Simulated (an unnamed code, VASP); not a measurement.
**Sc2B2Sb in VASP and in the unnamed code**

```
Sc B Sb
1.0
     4.28027    0.00000    0.00000
    -2.14013    3.70682    0.00000
     0.00000    0.00000    5.26550
Sc B Sb
2 2 1
Direct
  0.66667 0.33333 0.28837
  0.33333 0.66667 0.71163
  0.66667 0.33333 0.74661
  0.33333 0.66667 0.25339
  0.00000 0.00000 0.00000
```

Change from the starting cell: species swapped into the Ce2SeN2 type (P-3m1, No. 164).

Alike in both runs: functional PBE; k mesh 12 × 12 × 8; occupations gaussian, width 0.1 eV; no spin polarisation.

The unnamed code relaxed the structure, and its values are those at the end. VASP's run is a single point on that final structure, the one shown.

|  | VASP | unnamed code |
| --- | --- | --- |
| version | VASP 6.6.1 | unnamed code |
| potentials or method | VASP PAW PBE potentials, release 64 (Sc_sv, B, Sb) | scalar-relativistic, plane waves, PAW |
| plane-wave cutoff (eV) | 520 | 420 |
| valence electrons in the cell | 33 | 43 |

|  | VASP | unnamed code | unnamed code less VASP |
| --- | --- | --- | --- |
| gap on the k mesh at the Fermi level (eV) | none | none | - |
| pressure (GPa) | 0.1 | 0.0 | -0.13 |

A gap of «none» marks a metal or a gap that the smearing closes. With one functional, cell and mesh, what is left measures potentials, basis and numerics. VASP's potentials hold 33 valence electrons a cell and the unnamed code's 43, so a difference there can come from the potentials and not from the codes.

Neither program's run includes spin-orbit coupling.

How long it took:

- unnamed code: 88 s of wall time on 1 thread of an Arm Neoverse V2, started by `dft run input.yaml --threads 1 --pin off --max-ram 2560MiB --backend cpu --events-out ev --progress --plain --runs-dir out`.

Each run was timed once on a shared host, so it is rough. The unnamed code's time covers its whole relaxation, of 5 steps. The unnamed code was a development build.
